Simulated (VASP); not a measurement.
Write the native input for VASP 6.6.1 that does the following.

```yaml
Task: single point
Functional: PBE
Potentials_or_basis: VASP PAW PBE potentials, release 64 (La, O)
Cutoff: 600 eV
k_mesh: 6 × 6 × 4
Occupations: gaussian, width 0.01 eV
Spin: no spin polarisation
Dipole_correction: no
Further_INCAR_settings: ALGO = Normal; EDIFF = 1e-06; NBANDS = 28
```

The structure of La2O3 (A-type lanthanum oxide) lies in POSCAR:

```
La2O3
1.0
    3.9380000000      0.0000000000      0.0000000000
   -1.9690000000      3.4104080401      0.0000000000
    0.0000000000      0.0000000000      6.1360000000
La O
2 3
Direct
    0.3333333333      0.6666666667      0.2465857504
    0.6666666667      0.3333333333      0.7534142496
    0.3333333333      0.6666666667      0.6459148707
    0.6666666667      0.3333333333      0.3540851293
    0.0000000000      0.0000000000      0.0000000000
```

One way to write it, as run:

INCAR

```
PREC = Accurate
ENCUT = 600
EDIFF = 1E-6
ISMEAR = 0
SIGMA = 0.01
LREAL = False
LASPH = True
NELM = 200
ALGO = Normal
ISIF = 2
LWAVE = False
LCHARG = False
GGA = PE
NBANDS = 28
GGA_COMPAT = False
LMAXMIX = 6
```

KPOINTS

```
regular mesh
0
Gamma
  6 6 4
```

Potentials or basis: VASP PAW PBE potentials, release 64 (La, O).

Launch:

```sh
$ cat potpaw_PBE.64/La/POTCAR potpaw_PBE.64/O/POTCAR > POTCAR
$ mpirun -np 1 vasp_std > vasp.out
```

It gave:

```
Pressure               : 0.6 GPa
Largest force          : 0.014 eV/Å
Band gap on the k mesh : 3.85 eV (least direct gap 3.98 eV)
```

Caveat: spin-orbit coupling is left out, which moves the levels of the heavy elements.

Wall time 59 s on 1 thread of Intel Xeon 8481C (shared host), peak memory 0.26 GiB.
